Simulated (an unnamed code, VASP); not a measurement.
Os in VASP and in the unnamed code

```xyz
2
Lattice="2.7461 0.0000 0.0000 -1.3731 2.3782 0.0000 0.0000 0.0000 4.3263" Properties=species:S:1:pos:R:3 pbc="T T T"
Os    0.0000    1.5855    1.0816
Os    1.3731    0.7927    3.2447
```

Alike in both runs: task electric field gradients; functional r2SCAN; k mesh 15 × 15 × 9; occupations fermi-dirac, width 0.05 eV; no spin polarisation.

|  | VASP | unnamed code |
| --- | --- | --- |
| version | VASP 6.6.1 | unnamed code |
| potentials or method | VASP PAW PBE potentials, release 64 (Os), cutoff 520 eV | all-electron PAW with datasets made for the crystal, scalar-relativistic |

```tsv
	VASP	unnamed code	unnamed code less VASP
pressure (GPa)	-2.5	-3.4	-0.86
traceless stress, the component that is largest in VASP (GPa)	1.03	1.03	0.000
size of Vzz on the site where it differs most (V/Å²)	82.2	62.3	-19.89
```

VASP's potentials were made for PBE, not for r2SCAN. The unnamed code ran all-electron here, and VASP with PAW potentials.

Neither program's run includes spin-orbit coupling.
